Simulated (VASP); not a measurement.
# GePt2 (P-62m) in VASP: single point with r2SCAN

Aim: the single point of GePt2 with r2SCAN.

Everything below comes from runs of VASP 6.6.1. Logs are shortened: lines on timing, memory, paths and dates and some standing lists are left out, and cuts for length are marked.

**1. The cell of the first run**

It takes space group P-62m (No. 189, hexagonal). The conventional cell has a = 6.724 Å, b = 6.724 Å, c = 3.557 Å, α = 90.00°, β = 90.00°, γ = 120.00°. Within 3.2 Å of Ge (site symmetry -6) lie 9 Pt at 2.43 to 2.76 Å. Within 3.4 Å of Ge (site symmetry -62m) lie 9 Pt at 2.54 to 2.60 Å. Within 3.4 Å of Pt (site symmetry m2m) lie 5 Ge at 2.54 to 2.76 Å and 6 Pt at 2.89 to 2.90 Å. Pt (site symmetry m2m) has 4 Ge at 2.43 to 2.60 Å and 8 Pt at 2.89 to 3.29 Å within 3.3 Å.

**2. Single point, r2SCAN**

Contents of POSCAR:

```
GePt2
1.0
    6.7240768830      0.0000000000      0.0000000000
   -3.3620384415      5.8232213977      0.0000000000
    0.0000000000      0.0000000000      3.5568102722
Ge Pt
3 6
Direct
    0.6666666667      0.3333333333      0.0000000000
    0.3333333333      0.6666666667      0.0000000000
    0.0000000000      0.0000000000      0.5000000000
    0.6215256349      0.0000000000      0.5000000000
    0.3784743651      0.3784743651      0.5000000000
    0.0000000000      0.6215256349      0.5000000000
    0.0000000000      0.2825199545      0.0000000000
    0.7174800455      0.7174800455      0.0000000000
    0.2825199545      0.0000000000      0.0000000000
```

Contents of INCAR.step1:

```
PREC     = Accurate       # precision mode
ENCUT    = 520            # plane-wave cutoff, eV
ISMEAR   = 0              # smearing method
SIGMA    = 0.1            # smearing width, eV
LREAL    = False          # projectors in reciprocal space
LASPH    = True           # aspherical terms in the spheres
NELM     = 80             # most SCF steps
NBANDS   = 61             # bands
GGA      = PE             # functional
ALGO     = Normal         # electronic algorithm
EDIFF    = 1E-4           # SCF threshold, eV
LWAVE    = True           # write WAVECAR
LCHARG   = False          # write CHGCAR
```

Contents of INCAR.step2:

```
PREC     = Accurate       # precision mode
ENCUT    = 520            # plane-wave cutoff, eV
EDIFF    = 1E-6           # SCF threshold, eV
ISMEAR   = 0              # smearing method
SIGMA    = 0.1            # smearing width, eV
LREAL    = False          # projectors in reciprocal space
LASPH    = True           # aspherical terms in the spheres
NELM     = 80             # most SCF steps
ALGO     = Normal         # electronic algorithm
ISIF     = 2              # what is computed and relaxed
LWAVE    = False          # write WAVECAR
LCHARG   = False          # write CHGCAR
METAGGA  = R2SCAN         # meta-GGA
LMIXTAU  = True         
NBANDS   = 61             # bands
ISTART   = 1
```

Contents of KPOINTS:

```
regular mesh
0
Gamma
  6 6 10
```

Potentials or basis: VASP PAW PBE potentials, release 64 (Ge_d, Pt).

Launch:

```console
> cat potpaw_PBE.64/Ge_d/POTCAR potpaw_PBE.64/Pt/POTCAR > POTCAR
> cp INCAR.step1 INCAR
> mpirun -np 1 vasp_std > vasp.out
> cp INCAR.step2 INCAR
> mpirun -np 1 vasp_std > vasp.out
```

OUTCAR:

```text
PREC = Accurate
   ENCUT = 520
   EDIFF = 1E-6
   ISMEAR = 0
   LREAL = False
   LASPH = True
   NELM = 80
   ISIF = 2
   METAGGA = R2SCAN
   ISTART = 1

 ion  position               nearest neighbor table
   1  0.667  0.333  0.000-   7 2.43   9 2.43   8 2.43   4 2.76   4 2.76   6 2.76   6 2.76   5 2.76
                             5 2.76
   2  0.333  0.667  0.000-   9 2.43   7 2.43   8 2.43   6 2.76   6 2.76   4 2.76   4 2.76   5 2.76
                             5 2.76
   3  0.000  0.000  0.500-   4 2.54   5 2.54   6 2.54   9 2.60   9 2.60   7 2.60   7 2.60   8 2.60
                             8 2.60
   4  0.622  0.000  0.500-   3 2.54   1 2.76   1 2.76   2 2.76   2 2.76   9 2.89   9 2.89   8 2.90
                             8 2.90   7 2.90   7 2.90
   5  0.378  0.378  0.500-   3 2.54   1 2.76   1 2.76   2 2.76   2 2.76   8 2.89   8 2.89   7 2.90
                             7 2.90   9 2.90   9 2.90
   6  0.000  0.622  0.500-   3 2.54   2 2.76   2 2.76   1 2.76   1 2.76   7 2.89   7 2.89   8 2.90
                             8 2.90   9 2.90   9 2.90
   7  0.000  0.283  0.000-   1 2.43   2 2.43   3 2.60   3 2.60   6 2.89   6 2.89   5 2.90   5 2.90
                             4 2.90   4 2.90   9 3.29   8 3.29
   8  0.717  0.717  0.000-   2 2.43   1 2.43   3 2.60   3 2.60   5 2.89   5 2.89   6 2.90   6 2.90
                             4 2.90   4 2.90   9 3.29   7 3.29
   9  0.283  0.000  0.000-   2 2.43   1 2.43   3 2.60   3 2.60   4 2.89   4 2.89   5 2.90   6 2.90
                             5 2.90   6 2.90   7 3.29   8 3.29

  LATTYP: Found a hexagonal cell.
 ALAT       =     6.7240768830
 C/A-ratio  =     0.5289663301

  Lattice vectors:

 A1 = (   6.7240768830,   0.0000000000,   0.0000000000)
 A2 = (  -3.3620384415,   5.8232213977,   0.0000000000)
 A3 = (   0.0000000000,   0.0000000000,   3.5568102722)

Analysis of symmetry for initial positions (statically):
=====================================================================
 Subroutine PRICEL returns:
 Original cell was already a primitive cell.

 Routine SETGRP: Setting up the symmetry group for a
 hexagonal supercell.

 Subroutine GETGRP returns: Found 12 space group operations
 (whereof 12 operations were pure point group operations)
 out of a pool of 24 trial point group operations.

The static configuration has the point symmetry D_3h.

Analysis of symmetry for dynamics (positions and initial velocities):
=====================================================================
 Subroutine PRICEL returns:
 Original cell was already a primitive cell.

 Routine SETGRP: Setting up the symmetry group for a
 hexagonal supercell.

 Subroutine GETGRP returns: Found 12 space group operations
 (whereof 12 operations were pure point group operations)
 out of a pool of 24 trial point group operations.

The dynamic configuration has the point symmetry D_3h.

 Subroutine INISYM returns: Found 12 space group operations
 (whereof 12 operations are pure point group operations),
 and found     1 'primitive' translations

----------------------------------------------------------------------------------------

                                     Primitive cell

  volume of cell :     139.2697

  direct lattice vectors                    reciprocal lattice vectors
     6.724076883  0.000000000  0.000000000     0.148719299  0.085863127  0.000000000
    -3.362038442  5.823221398  0.000000000     0.000000000  0.171726255  0.000000000
     0.000000000  0.000000000  3.556810272     0.000000000  0.000000000  0.281150785

  length of vectors
     6.724076883  6.724076883  3.556810272     0.171726255  0.171726255  0.281150785

  position of ions in fractional coordinates (direct lattice)
     0.666666667  0.333333333  0.000000000
     0.333333333  0.666666667  0.000000000
     0.000000000  0.000000000  0.500000000
     0.621525635  0.000000000  0.500000000
     0.378474365  0.378474365  0.500000000
     0.000000000  0.621525635  0.500000000
     0.000000000  0.282519955  0.000000000
     0.717480045  0.717480045  0.000000000
     0.282519955  0.000000000  0.000000000

  ion indices of the primitive-cell ions
   primitive index   ion index
                 1           1
                 2           2
                 3           3
                 4           4
                 5           5
                 6           6
                 7           7
                 8           8
                 9           9

----------------------------------------------------------------------------------------

 KPOINTS: regular mesh

Automatic generation of k-mesh.
 Grid dimensions read from file:
 generate k-points for:    6    6   10

 Generating k-lattice:

  Cartesian coordinates                     Fractional coordinates (reciprocal lattice)
     0.024786550  0.014310521  0.000000000     0.166666667  0.000000000  0.000000000
     0.000000000  0.028621042  0.000000000     0.000000000  0.166666667  0.000000000
     0.000000000  0.000000000  0.028115078     0.000000000  0.000000000  0.100000000

  Length of vectors
     0.028621042  0.028621042  0.028115078

  Shift w.r.t. Gamma in fractional coordinates (k-lattice)
     0.000000000  0.000000000  0.000000000

 Subroutine IBZKPT returns following result:
 ===========================================

 Found     42 irreducible k-points:

 Following reciprocal coordinates:
            Coordinates               Weight
  0.000000  0.000000  0.000000      1.000000
  0.166667  0.000000  0.000000      6.000000
  0.333333  0.000000  0.000000      6.000000
  0.500000 -0.000000  0.000000      3.000000
  0.166667  0.166667  0.000000      6.000000
  0.333333  0.166667  0.000000     12.000000
[... 16 lines left out ...]
  0.166667  0.000000  0.300000     12.000000
  0.333333  0.000000  0.300000     12.000000
 [... further k-points ...]
   k-points           NKPTS =     42   k-points in BZ     NKDIM =     42   number of bands    NBANDS=     61
   number of dos      NEDOS =    301   number of ions     NIONS =      9
   total plane-waves  NPLWV =  70000
   dimension x,y,z NGX =    50 NGY =   50 NGZ =   28
   dimension x,y,z NGXF=   100 NGYF=  100 NGZF=   56
   ions per type =               3   6
   NGX,Y,Z   is equivalent  to a cutoff of  12.36, 12.36, 13.09 a.u.
   NGXF,Y,Z  is equivalent  to a cutoff of  24.72, 24.72, 26.17 a.u.
 SYSTEM =  unknown system
   PREC   = accura    normal or accurate (medium, high low for compatibility)
   ISTART =      1    job   : 0-new  1-cont  2-samecut
   ICHARG =      0    charge: 1-file 2-atom 10-const
   ISPIN  =      1    spin polarized calculation?
   LNONCOLLINEAR =      F non collinear calculations
   LSORBIT =      F    spin-orbit coupling
   LASPH  =      T    aspherical Exc in radial PAW
   ENCUT  =  520.0 eV  38.22 Ry    6.18 a.u.  12.50 12.50  6.61*2*pi/ulx,y,z
   NELM   =     80;   NELMIN=  2; NELMDL=  0     # of ELM steps
   EDIFF  = 0.1E-05   stopping-criterion for ELM
   LREAL  =      F    real-space projection
   EDIFFG = 0.1E-04   stopping-criterion for IOM
   NSW    =      0    number of steps for IOM
   IBRION =     -1    ionic relax: 0-MD 1-quasi-New 2-CG
   NFREE  =      0    steps in history (QN), initial steepest desc. (CG)
   ISIF   =      2    stress and relaxation
   ISYM   =      2    0-nonsym 1-usesym 2-fastsym
   POTIM  = 0.5000    time-step for ionic-motion
   TEBEG  =    0.0;   TEEND  =   0.0 temperature during run
   PSTRESS=    0.0 pullay stress
   NELECT =     102.0000    total number of electrons
   NUPDOWN=      -1.0000    fix difference up-down
   EMIN   =  10.00;   EMAX   =-10.00  energy-range for DOS
   EFERMI =   0.00;   METHOD = LEGACY
   ISMEAR =     0;   SIGMA  =   0.10  broadening in eV -4-tet -1-fermi 0-gaus
   EFERMI_NEDOS =   21; number of points for ismear=-14 and -15
   IALGO  =     38    algorithm
   IMIX   =      4    mixing-type and parameters
     AMIX     =   0.40;   BMIX     =  1.00
     AMIX_MAG =   1.60;   BMIX_MAG =  1.00
  volume/ion in A,a.u.               =      15.47       104.43
  Fermi-wavevector in a.u.,A,eV,Ry     =   1.475670  2.788612 29.628084  2.177603
  Thomas-Fermi vector in A             =   2.590291
   LORBIT       =      0    0 simple, 1 ext, 2 COOP (PROOUT), +10 PAW based schemes
   METAGGA = R2SCAN    functional components
   LHFCALC =     F    Hartree Fock is set to
   AEXX    =    0.0000 exact exchange contribution
   IVDW    =     0    specifies the selected vdW correction
   LEPSILON=     F    determine dielectric tensor
   LRPA    =     F    only Hartree local field effects (RPA)
 non-spin polarized calculation
 Gauss-broadening in eV      SIGMA  =   0.10
  energy-cutoff  :      520.00
  volume of cell :      139.27
 maximum number of plane-waves:      3786
 NGX is ok and might be reduce to    50

 number of electron     101.9999986 magnetization

 Free energy of the ion-electron system (eV)
  ---------------------------------------------------
  ext. energy  EPLUGINS =         0.00000000
  ---------------------------------------------------
  free energy    TOTEN  =      -353.90843546 eV

  energy without entropy =     -353.90087905  energy(sigma->0) =     -353.90465726

 E-fermi :  10.0361     XC(G=0): -14.0994

 val. band max:       10.0172477433   @ k =   0.1667   0.1667   0.2000
 cond. band min:      10.1498784501   @ k =   0.0000   0.0000   0.5000
 fundamental gap:      0.1326307068
 Fermi energy:        10.0361318875

 k-point     1 :       0.0000    0.0000    0.0000
  band No.  band energies     occupation
      1     -15.6929      2.00000
      2     -15.6836      2.00000
      3     -15.6836      2.00000
      4     -15.6756      2.00000
      5     -15.6705      2.00000
      6     -15.6629      2.00000
[... 53 lines left out ...]
     60      16.5897      0.00000
     61      16.5897      0.00000

 k-point     2 :       0.1667    0.0000    0.0000
  band No.  band energies     occupation
      1     -15.6928      2.00000
      2     -15.6836      2.00000
      3     -15.6836      2.00000
      4     -15.6754      2.00000
      5     -15.6708      2.00000
      6     -15.6629      2.00000
[... 53 lines left out ...]
     60      16.8671      0.00000
     61      17.3676      0.00000

 k-point     3 :       0.3333    0.0000    0.0000
  band No.  band energies     occupation
      1     -15.6926      2.00000
      2     -15.6837      2.00000
      3     -15.6836      2.00000
      4     -15.6748      2.00000
      5     -15.6716      2.00000
      6     -15.6629      2.00000
[... 1333 lines left out ...]
     60      15.0928      0.00000
     61      16.3004      0.00000

 k-point    24 :       0.3333    0.0000    0.3000
  band No.  band energies     occupation
      1     -15.6872      2.00000
      2     -15.6871      2.00000
      3     -15.6769      2.00000
      4     -15.6628      2.00000
      5     -15.6623      2.00000
      6     -15.6615      2.00000
[... 53 lines left out ...]
     60      16.2229      0.00000
     61      16.3670      0.00000

 [... further k-points ...]
[... 5 lines left out ...]
  --------------------------------------------------------------------------------------
  -------------------------------------------------------------------------------------
  Total        0.3650437      0.3650437      0.2525700      0.0000000      0.0000000     -0.0000000
  in kB        4.1995119      4.1995119      2.9055991      0.0000000      0.0000000     -0.0000000
  external PRESSURE =       3.7682076 kB  Pullay stress =       0.0000000 kB

 VOLUME and BASIS-vectors are now :
 -----------------------------------------------------------------------------
  energy-cutoff  :      520.00
  volume of cell :      139.27
      direct lattice vectors                 reciprocal lattice vectors
     6.724076883  0.000000000  0.000000000     0.148719299  0.085863127  0.000000000
    -3.362038442  5.823221398  0.000000000     0.000000000  0.171726255  0.000000000
     0.000000000  0.000000000  3.556810272     0.000000000  0.000000000  0.281150785

 POSITION                                       TOTAL-FORCE (eV/Angst)
 -----------------------------------------------------------------------------------
      3.36204      1.94107      0.00000        -0.000000      0.000000      0.000000
     -0.00000      3.88215      0.00000        -0.000000      0.000000      0.000000
      0.00000      0.00000      1.77841        -0.000000     -0.000000      0.000000
      4.17919      0.00000      1.77841        -0.004495     -0.000000     -0.000000
      1.27245      2.20394      1.77841         0.002248      0.003893     -0.000000
     -2.08959      3.61928      1.77841         0.002248     -0.003893      0.000000
     -0.94984      1.64518      0.00000         0.009214     -0.015959      0.000000
      2.41220      4.17805      0.00000         0.009214      0.015959      0.000000
      1.89969      0.00000      0.00000        -0.018428     -0.000000      0.000000
 -----------------------------------------------------------------------------------
    total drift:                                0.000105      0.000181     -0.000000

  FREE ENERGIE OF THE ION-ELECTRON SYSTEM (eV)
  ---------------------------------------------------
  free  energy   TOTEN  =      -353.9084354599 eV

  energy  without entropy=     -353.9008790541  energy(sigma->0) =     -353.90465726
```

It took 14 min on 1 thread of AMD EPYC 9R45 (Zen 5), shared host; peak memory 0.42 GiB.

Results:

* Free energy: -353.9084 eV
* Pressure: 0.4 GPa
* Largest force: 0.018 eV/Å
* Band gap on the k mesh: zero (bands 51 and 52 overlap by 1.45 eV)

Forces on the atoms (eV/Å):
```
Ge   0.000  0.000  0.000
Ge   0.000  0.000  0.000
Ge   0.000  0.000  0.000
Pt  -0.004  0.000  0.000
Pt   0.002  0.004  0.000
Pt   0.002 -0.004  0.000
Pt   0.009 -0.016  0.000
Pt   0.009  0.016  0.000
Pt  -0.018  0.000  0.000
```

Caveat: the PAW data sets were made with another functional, which shifts forces and pressure a little; spin-orbit coupling is left out, which moves the levels of the heavy elements.

The gap in the log of VASP goes by the Fermi energy; the results here count the filled bands.